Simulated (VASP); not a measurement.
Here is a VASP 6.6.1 calculation.

The input INCAR:

```
SYSTEM = Hf
PREC = Accurate
ENCUT = 500
EDIFF = 1E-6
ISMEAR = 0
SIGMA = 0.1
LREAL = .False.
LASPH = .True.
NELM = 120
ALGO = Normal
ISIF = 2
LWAVE = .False.
LCHARG = .False.
GGA = PE
IVDW = 12
NBANDS = 17
GGA_COMPAT = .False.
```

File KPOINTS:

```
Automatic mesh
0
Gamma
  15 15 8
  0 0 0
```

POSCAR

```
Hf
1.0
    3.1713204856      0.0000000000      0.0000000000
   -1.5856602428      2.7464441041      0.0000000000
    0.0000000000      0.0000000000      5.0162405326
Hf
2
Direct
    0.3333333333      0.6666666667      0.2500000000
    0.6666666667      0.3333333333      0.7500000000
```

Potentials or basis: VASP PAW PBE potentials, release 64 (Hf_pv).

Command:

```bash
$ cat potpaw_PBE.64/Hf_pv/POTCAR > POTCAR
$ mpirun -np 1 vasp_std > vasp.out
```

(1) Predict the dispersion energy per atom.

(2) Predict the pressure.

(3) Predict the band gap on the k mesh.

## Answers

(1) -0.462 eV.

(2) -0.4 GPa.

(3) zero (bands 10 and 11 overlap by 1.63 eV).

Caveat: spin-orbit coupling is left out, which moves the levels of the heavy elements.

The PBE+D3(BJ) single point behind this (2 atoms in its input) took 46 s (wall time) on one MPI rank of Intel Xeon 8481C. The host was shared with other jobs.
